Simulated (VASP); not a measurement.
# Ni (Fm-3m) in VASP: notebook, part 2 of 2

VASP 6.6.1.

## (3) Single point, PBE, collinear spin, ferromagnetic start

INCAR

```
PREC = Accurate
ENCUT = 600
EDIFF = 1E-6
ISMEAR = -1
SIGMA = 0.1
LREAL = False
LASPH = True
NELM = 200
ALGO = Normal
ISIF = 2
LWAVE = False
LCHARG = True
ISPIN = 2
MAGMOM = 0.35
LORBIT = 11
NUPDOWN = 0.3
LMAXMIX = 4
GGA = PE
LELF = True
LVHAR = True
NBANDS = 15
GGA_COMPAT = False
```

KPOINTS

```
Automatic mesh
0
Gamma
  16 16 16
```

POSCAR

```
Ni
1.0
    0.0000000000      1.7619350000      1.7619350000
    1.7619350000      0.0000000000      1.7619350000
    1.7619350000      1.7619350000      0.0000000000
Ni
1
Direct
    0.0000000000      0.0000000000      0.0000000000
```

Potentials or basis: VASP PAW PBE potentials, release 64 (Ni).

The run is started by

```bash
$ cat potpaw_PBE.64/Ni/POTCAR > POTCAR
$ mpirun -np 1 vasp_std > vasp.out
```

OUTCAR:

```text
PREC = Accurate
   ENCUT = 600
   EDIFF = 1E-6
   ISMEAR = -1
   LREAL = False
   LASPH = True
   NELM = 200
   ISIF = 2
   ISPIN = 2
   LORBIT = 11
   NUPDOWN = 0.3
   GGA = PE

 ion  position               nearest neighbor table
   1  0.000  0.000  0.000-

  LATTYP: Found a face centered cubic cell.
 ALAT       =     3.5238700000

  Lattice vectors:

 A1 = (   0.0000000000,   1.7619350000,   1.7619350000)
 A2 = (   1.7619350000,   0.0000000000,   1.7619350000)
 A3 = (   1.7619350000,   1.7619350000,   0.0000000000)

Analysis of symmetry for initial positions (statically):
=====================================================================
 Subroutine PRICEL returns:
 Original cell was already a primitive cell.

 Routine SETGRP: Setting up the symmetry group for a
 face centered cubic supercell.

 Subroutine GETGRP returns: Found 48 space group operations
 (whereof 48 operations were pure point group operations)
 out of a pool of 48 trial point group operations.

The static configuration has the point symmetry O_h .

Analysis of symmetry for dynamics (positions and initial velocities):
=====================================================================
 Subroutine PRICEL returns:
 Original cell was already a primitive cell.

 Routine SETGRP: Setting up the symmetry group for a
 face centered cubic supercell.

 Subroutine GETGRP returns: Found 48 space group operations
 (whereof 48 operations were pure point group operations)
 out of a pool of 48 trial point group operations.

The dynamic configuration has the point symmetry O_h .

Analysis of structural, dynamic, and magnetic symmetry:
=====================================================================
 Subroutine PRICEL returns:
 Original cell was already a primitive cell.

 Routine SETGRP: Setting up the symmetry group for a
 face centered cubic supercell.

 Subroutine GETGRP returns: Found 48 space group operations
 (whereof 48 operations were pure point group operations)
 out of a pool of 48 trial point group operations.

The overall configuration has the point symmetry O_h .

 Subroutine INISYM returns: Found 48 space group operations
[... 159 lines left out ...]
      7      32.9411      0.00000
      8      36.7943      0.00000
      9      36.7943      0.00000
     10      36.7943      0.00000
     11      39.7501      0.00000
     12      39.7501      0.00000
     13      39.7501      0.00000
     14      42.6609      0.00000
[... 403 lines left out ...]
      4       7.1930      1.00000
      5       8.1345      0.99991
      6       8.2338      0.99976
      7      31.5994      0.00000
      8      33.2337      0.00000
      9      35.5373      0.00000
     10      37.3706      0.00000
     11      39.9189      0.00000
     12      40.0023      0.00000
     13      42.9699      0.00000
     14      45.1021      0.00000
     15      45.4906      0.00000

 [... further k-points ...]

 spin component 2

 k-point     1 :       0.0000    0.0000    0.0000
  band No.  band energies     occupation
      1       0.2955      1.00000
      2       7.4587      1.00000
      3       7.4587      1.00000
      4       7.4587      1.00000
      5       8.5015      0.99925
      6       8.5015      0.99925
      7      32.8489      0.00000
      8      36.7752      0.00000
      9      36.7752      0.00000
     10      36.7752      0.00000
     11      39.7901      0.00000
     12      39.7901      0.00000
     13      39.7901      0.00000
     14      42.5854      0.00000
[... 403 lines left out ...]
      4       7.5595      1.00000
      5       8.4147      0.99969
      6       8.5179      0.99912
      7      31.5687      0.00000
      8      33.2345      0.00000
      9      35.5105      0.00000
     10      37.3515      0.00000
     11      39.9560      0.00000
     12      39.9847      0.00000
     13      42.9525      0.00000
     14      45.1711      0.00000
     15      45.4791      0.00000

 [... further k-points ...]

------------------------ aborting loop because EDIFF is reached ----------------------------------------

  FORCE on cell =-STRESS in cart. coord.  units (eV):
  Direction    XX          YY          ZZ          XY          YZ          ZX
  --------------------------------------------------------------------------------------
  -------------------------------------------------------------------------------------
  Total       -0.0921337     -0.0921337     -0.0921337      0.0000000      0.0000000      0.0000000
  in kB      -13.4936484    -13.4936484    -13.4936484      0.0000000      0.0000000      0.0000000
  external PRESSURE =     -13.4936484 kB  Pullay stress =       0.0000000 kB

 VOLUME and BASIS-vectors are now :
 -----------------------------------------------------------------------------
  energy-cutoff  :      600.00
  volume of cell :       10.94
      direct lattice vectors                 reciprocal lattice vectors
     0.000000000  1.761935000  1.761935000    -0.283778914  0.283778914  0.283778914
     1.761935000  0.000000000  1.761935000     0.283778914 -0.283778914  0.283778914
     1.761935000  1.761935000  0.000000000     0.283778914  0.283778914 -0.283778914

 POSITION                                       TOTAL-FORCE (eV/Angst)
 -----------------------------------------------------------------------------------
      0.00000      0.00000      0.00000        -0.000000      0.000000      0.000000
 -----------------------------------------------------------------------------------
    total drift:                                0.000000      0.000000      0.000000

  FREE ENERGIE OF THE ION-ELECTRON SYSTEM (eV)
  ---------------------------------------------------
  free  energy   TOTEN  =        -5.4756798928 eV

  energy  without entropy=       -5.3945140442  energy(sigma->0) =       -5.43509697

 total charge

# of ion       s       p       d       tot
------------------------------------------
    1        0.493   0.489   8.320   9.302

 magnetization (x)

# of ion       s       p       d       tot
------------------------------------------
    1       -0.005  -0.015   0.327   0.308
```

stdout:

```text
POSCAR found type information on POSCAR Ni
 POSCAR found :  1 types and       1 ions
 scaLAPACK will be used
 LDA part: xc-table for (Slater+PW92), standard interpolation
 POSCAR, INCAR and KPOINTS ok, starting setup
 FFT: planning ... GRIDC
 FFT: planning ... GRID_SOFT
 FFT: planning ... GRID
 WAVECAR not read
 entering main loop
```

Wall time 51 s (1 thread of Intel Xeon (Emerald Rapids), shared host); peak memory 0.16 GiB.

Results:

| Quantity | Value |
| --- | --- |
| Free energy | -5.4757 eV |
| Pressure | -1.3 GPa |
| Net moment | 0.30 μB per cell |
| Site moments | Ni +0.31 μB |
| Valence electrons inside the program's atomic spheres | Ni 9.30 |

Caveat: the total moment is fixed, so each spin has its own Fermi level and the state may be an excited one.

## (4) Single point, PBE, collinear spin, ferromagnetic start

INCAR

```
PREC     = Accurate       # precision mode
ENCUT    = 600            # plane-wave cutoff, eV
EDIFF    = 1E-6           # SCF threshold, eV
ISMEAR   = -1             # smearing method
SIGMA    = 0.1            # smearing width, eV
LREAL    = F              # projectors in reciprocal space
LASPH    = T              # aspherical terms in the spheres
NELM     = 200            # most SCF steps
ALGO     = Normal         # electronic algorithm
ISIF     = 2              # what is computed and relaxed
LWAVE    = F              # write WAVECAR
LCHARG   = T              # write CHGCAR
ISPIN    = 2              # spin polarisation
MAGMOM   = 1.3            # initial moments
LORBIT   = 11             # projections on sites
NUPDOWN  = 1.2            # fixed moment
LMAXMIX  = 4              # l up to which the mixer works
GGA      = PE             # functional
LELF     = T              # ELF
LVHAR    = T            
NBANDS   = 15             # bands
GGA_COMPAT= F
```

KPOINTS is that of step 3.

POSCAR is that of step 3.

The run is started by

```bash
$ cat potpaw_PBE.64/Ni/POTCAR > POTCAR
$ mpirun -np 1 vasp_std > vasp.out
```

Wall time 67 s (1 thread of Intel Xeon 8481C, shared host); peak memory 0.17 GiB.

Results (log left out):

```
Free energy                                           : -5.2489 eV
Pressure                                              : 5.4 GPa
Net moment                                            : 1.20 μB per cell
Site moments                                          : Ni +1.17 μB
Valence electrons inside the program's atomic spheres : Ni 9.28
```

Caveat: the cell stands under pressure; the total moment is fixed, so each spin has its own Fermi level and the state may be an excited one.

## (5) The runs side by side

```csv
fixed moment (μB),pressure (GPa),moment (μB)
0.6,-0.7,0.60
0.3,-1.3,0.30
1.2,5.4,1.20
```

Alike in all rows: task single point; level PBE; potentials or basis VASP PAW PBE potentials, release 64 (Ni); spin collinear, ferromagnetic start; cell as given; k mesh 16 × 16 × 16; cutoff (eV) 600; smearing fermi-dirac 0.1 eV.

Caveats: the total moment is fixed, so each spin has its own Fermi level and the state may be an excited one; the cell stands under pressure (at least some runs).

Total energies depend on the potentials used, so only differences within one code and one set of settings carry meaning.
